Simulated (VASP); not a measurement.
# KTaSe3 (Pm-3m) in VASP: further runs

KTaSe3 is run at these levels: PBE; tasks: single point, relaxation of cell and atoms.

All numbers are computed with VASP 6.6.1; they aren't measurements. Logs are shortened: lines on timing, memory, paths and dates and some standing lists are left out, and cuts for length are marked.

## 1. The cell of the first run

The structure is cubic, space group Pm-3m (No. 221). The conventional cell has a = 5.280 Å, b = 5.280 Å, c = 5.280 Å, α = 90.00°, β = 90.00°, γ = 90.00°. Within 4.9 Å of K (site symmetry m-3m) lie 12 Se at 3.73 Å and 8 Ta at 4.57 Å. Within 3.5 Å of Ta (site symmetry m-3m) lie 6 Se at 2.64 Å. Se (site symmetry 4/mmm) has 2 Ta at 2.64 Å within 3.5 Å.

## 2. Single point, PBE (29.43 Å³/atom)

File INCAR:

```
SYSTEM = KTaSe3
PREC     = Accurate       ! precision mode
ENCUT    = 520            ! plane-wave cutoff, eV
EDIFF    = 1E-7           ! SCF threshold, eV
ISMEAR   = 0              ! smearing method
SIGMA    = 0.1            ! smearing width, eV
LREAL    = .False.        ! projectors in reciprocal space
LASPH    = .True.         ! aspherical terms in the spheres
NELM     = 80             ! most SCF steps
ALGO     = Normal         ! electronic algorithm
ISIF     = 2              ! what is computed and relaxed
LWAVE    = .False.        ! write WAVECAR
LCHARG   = .False.        ! write CHGCAR
GGA      = PE             ! functional
NBANDS   = 27             ! bands
```

File KPOINTS:

```
regular mesh
0
Gamma
  8 8 8
  0 0 0
```

File POSCAR:

```
KTaSe3
1.0
    5.2796093938      0.0000000000      0.0000000000
    0.0000000000      5.2796093938      0.0000000000
    0.0000000000      0.0000000000      5.2796093938
K Ta Se
1 1 3
Direct
    0.0000000000      0.0000000000      0.0000000000
    0.5000000000      0.5000000000      0.5000000000
    0.0000000000      0.5000000000      0.5000000000
    0.5000000000      0.0000000000      0.5000000000
    0.5000000000      0.5000000000      0.0000000000
```

Potentials or basis: VASP PAW PBE potentials, release 64 (K_sv, Ta_pv, Se).

Started as:

```
cat potpaw_PBE.64/K_sv/POTCAR potpaw_PBE.64/Ta_pv/POTCAR potpaw_PBE.64/Se/POTCAR > POTCAR
mpirun -np 1 vasp_std > vasp.out
```

OUTCAR:

```text
SYSTEM = KTaSe3
   PREC = Accurate
   ENCUT = 520
   EDIFF = 1E-7
   ISMEAR = 0
   LREAL = .False.
   LASPH = .True.
   NELM = 80
   ISIF = 2
   GGA = PE

 ion  position               nearest neighbor table
   1  0.000  0.000  0.000-
   2  0.500  0.500  0.500-   3 2.64   4 2.64   5 2.64   5 2.64   4 2.64   3 2.64
   3  0.000  0.500  0.500-   2 2.64   2 2.64
   4  0.500  0.000  0.500-   2 2.64   2 2.64
   5  0.500  0.500  0.000-   2 2.64   2 2.64

  LATTYP: Found a simple cubic cell.
 ALAT       =     5.2796093938

  Lattice vectors:

 A1 = (   5.2796093938,   0.0000000000,   0.0000000000)
 A2 = (   0.0000000000,   5.2796093938,   0.0000000000)
 A3 = (   0.0000000000,   0.0000000000,   5.2796093938)

Analysis of symmetry for initial positions (statically):
=====================================================================
 Subroutine PRICEL returns:
 Original cell was already a primitive cell.

 Routine SETGRP: Setting up the symmetry group for a
 simple cubic supercell.

 Subroutine GETGRP returns: Found 48 space group operations
 (whereof 48 operations were pure point group operations)
 out of a pool of 48 trial point group operations.

The static configuration has the point symmetry O_h .

Analysis of symmetry for dynamics (positions and initial velocities):
=====================================================================
 Subroutine PRICEL returns:
 Original cell was already a primitive cell.

 Routine SETGRP: Setting up the symmetry group for a
 simple cubic supercell.

 Subroutine GETGRP returns: Found 48 space group operations
 (whereof 48 operations were pure point group operations)
 out of a pool of 48 trial point group operations.

The dynamic configuration has the point symmetry O_h .

 Subroutine INISYM returns: Found 48 space group operations
 (whereof 48 operations are pure point group operations),
 and found     1 'primitive' translations

----------------------------------------------------------------------------------------

                                     Primitive cell

  volume of cell :     147.1653

  direct lattice vectors                    reciprocal lattice vectors
     5.279609394  0.000000000  0.000000000     0.189407952  0.000000000  0.000000000
     0.000000000  5.279609394  0.000000000     0.000000000  0.189407952  0.000000000
[... 85 lines left out ...]
   ISPIN  =      1    spin polarized calculation?
   LNONCOLLINEAR =      F non collinear calculations
   LSORBIT =      F    spin-orbit coupling
   LASPH  =      T    aspherical Exc in radial PAW
   ENCUT  =  520.0 eV  38.22 Ry    6.18 a.u.   9.82  9.82  9.82*2*pi/ulx,y,z
   NELM   =     80;   NELMIN=  2; NELMDL= -5     # of ELM steps
   EDIFF  = 0.1E-06   stopping-criterion for ELM
   LREAL  =      F    real-space projection
   EDIFFG = 0.1E-05   stopping-criterion for IOM
   NSW    =      0    number of steps for IOM
   IBRION =     -1    ionic relax: 0-MD 1-quasi-New 2-CG
   NFREE  =      0    steps in history (QN), initial steepest desc. (CG)
   ISIF   =      2    stress and relaxation
   ISYM   =      2    0-nonsym 1-usesym 2-fastsym
   POTIM  = 0.5000    time-step for ionic-motion
   TEBEG  =    0.0;   TEEND  =   0.0 temperature during run
   PSTRESS=    0.0 pullay stress
   NELECT =      38.0000    total number of electrons
   NUPDOWN=      -1.0000    fix difference up-down
   EMIN   =  10.00;   EMAX   =-10.00  energy-range for DOS
   EFERMI =   0.00;   METHOD = LEGACY
   ISMEAR =     0;   SIGMA  =   0.10  broadening in eV -4-tet -1-fermi 0-gaus
   EFERMI_NEDOS =   21; number of points for ismear=-14 and -15
   IALGO  =     38    algorithm
   IMIX   =      4    mixing-type and parameters
     AMIX     =   0.40;   BMIX     =  1.00
     AMIX_MAG =   1.60;   BMIX_MAG =  1.00
  volume/ion in A,a.u.               =      29.43       198.62
  Fermi-wavevector in a.u.,A,eV,Ry     =   1.042480  1.970001 14.786318  1.086764
  Thomas-Fermi vector in A             =   2.177147
   LORBIT       =      0    0 simple, 1 ext, 2 COOP (PROOUT), +10 PAW based schemes
   GGA     = PE    functional components
   LHFCALC =     F    Hartree Fock is set to
   AEXX    =    0.0000 exact exchange contribution
   IVDW    =     0    specifies the selected vdW correction
   LEPSILON=     F    determine dielectric tensor
   LRPA    =     F    only Hartree local field effects (RPA)
 non-spin polarized calculation
 Gauss-broadening in eV      SIGMA  =   0.10
  energy-cutoff  :      520.00
  volume of cell :      147.17
 maximum number of plane-waves:      3984
 NGX is ok and might be reduce to    40
   NGX = 19   NGY = 19   NGZ = 19

 number of electron      37.9999986 magnetization

 Free energy of the ion-electron system (eV)
  ---------------------------------------------------
  ext. energy  EPLUGINS =         0.00000000
  ---------------------------------------------------
  free energy    TOTEN  =       -26.94857445 eV

  energy without entropy =      -26.93486222  energy(sigma->0) =      -26.94171834

 E-fermi :   1.8509     XC(G=0):  -8.6564

 val. band max:        1.8383930495   @ k =   0.5000   0.3750   0.3750
 cond. band min:       1.9025220746   @ k =   0.1250   0.1250   0.0000
 fundamental gap:      0.0641290251
 Fermi energy:         1.8509182674

 k-point     1 :       0.0000    0.0000    0.0000
  band No.  band energies     occupation
      1     -34.1902      2.00000
      2     -34.1902      2.00000
      3     -34.1902      2.00000
      4     -28.1742      2.00000
      5     -11.6538      2.00000
      6     -11.6538      2.00000
[... 709 lines left out ...]
     26       8.0945      0.00000
     27       8.4083      0.00000

 [... further k-points ...]
[... 5 lines left out ...]
  --------------------------------------------------------------------------------------
  -------------------------------------------------------------------------------------
  Total       -4.5964533     -4.5964533     -4.5964533     -0.0000000      0.0000000      0.0000000
  in kB      -50.0412392    -50.0412392    -50.0412392     -0.0000000      0.0000000      0.0000000
  external PRESSURE =     -50.0412392 kB  Pullay stress =       0.0000000 kB

 VOLUME and BASIS-vectors are now :
 -----------------------------------------------------------------------------
  energy-cutoff  :      520.00
  volume of cell :      147.17
      direct lattice vectors                 reciprocal lattice vectors
     5.279609394  0.000000000  0.000000000     0.189407952  0.000000000  0.000000000
     0.000000000  5.279609394  0.000000000     0.000000000  0.189407952  0.000000000
     0.000000000  0.000000000  5.279609394     0.000000000  0.000000000  0.189407952

 POSITION                                       TOTAL-FORCE (eV/Angst)
 -----------------------------------------------------------------------------------
      0.00000      0.00000      0.00000         0.000000      0.000000      0.000000
      2.63980      2.63980      2.63980         0.000000      0.000000      0.000000
      0.00000      2.63980      2.63980         0.000000      0.000000      0.000000
      2.63980      0.00000      2.63980         0.000000      0.000000      0.000000
      2.63980      2.63980      0.00000         0.000000      0.000000      0.000000
 -----------------------------------------------------------------------------------
    total drift:                                0.000000     -0.000000     -0.000000

  FREE ENERGIE OF THE ION-ELECTRON SYSTEM (eV)
  ---------------------------------------------------
  free  energy   TOTEN  =       -26.9485744460 eV

  energy  without entropy=      -26.9348622243  energy(sigma->0) =      -26.94171834
```

OSZICAR:

```text
N       E                     dE             d eps       ncg     rms          rms(c)
DAV:   1     0.258757941099E+03    0.25876E+03   -0.17807E+04  1922   0.125E+03
DAV:   2    -0.133197377331E+02   -0.27208E+03   -0.26532E+03  2301   0.296E+02
DAV:   3    -0.299954346356E+02   -0.16676E+02   -0.16592E+02  2723   0.665E+01
DAV:   4    -0.303737194190E+02   -0.37828E+00   -0.37767E+00  2969   0.890E+00
DAV:   5    -0.303784361223E+02   -0.47167E-02   -0.47155E-02  2571   0.898E-01    0.129E+01
DAV:   6    -0.273123352296E+02    0.30661E+01   -0.13687E+01  2131   0.157E+01    0.532E+00
DAV:   7    -0.270873498815E+02    0.22499E+00   -0.24099E+00  2120   0.709E+00    0.424E+00
DAV:   8    -0.270355195452E+02    0.51830E-01   -0.10277E+00  2177   0.468E+00    0.173E+00
DAV:   9    -0.269495373515E+02    0.85982E-01   -0.25538E-01  2141   0.233E+00    0.341E-01
DAV:  10    -0.269483593298E+02    0.11780E-02   -0.15211E-02  2356   0.560E-01    0.128E-01
DAV:  11    -0.269493651188E+02   -0.10058E-02   -0.50333E-03  2398   0.312E-01    0.166E-01
DAV:  12    -0.269486131109E+02    0.75201E-03   -0.31112E-03  2159   0.242E-01    0.447E-02
DAV:  13    -0.269485738079E+02    0.39303E-04   -0.26929E-04  2159   0.816E-02    0.870E-03
DAV:  14    -0.269485743081E+02   -0.50021E-06   -0.12064E-05  2483   0.171E-02    0.360E-03
DAV:  15    -0.269485744756E+02   -0.16757E-06   -0.12464E-06  2426   0.482E-03    0.210E-03
DAV:  16    -0.269485744460E+02    0.29637E-07   -0.37432E-07  1958   0.234E-03
   1 F= -.26948574E+02 E0= -.26941718E+02  d E =-.137122E-01
```

Wall time 2.5 min (1 thread of Intel Xeon 8259CL, shared host); peak memory 0.33 GiB.

What came out:

* Free energy: -26.9486 eV
* Pressure: -5.0 GPa
* Band gap on the k mesh: zero (bands 19 and 20 overlap by 0.68 eV)

Caveat: the cell stands under tension; spin-orbit coupling is left out, which moves the levels of the heavy elements.

(Part 1 of 2 ends here.)

The gap in the log of VASP goes by the Fermi energy; the results here count the filled bands.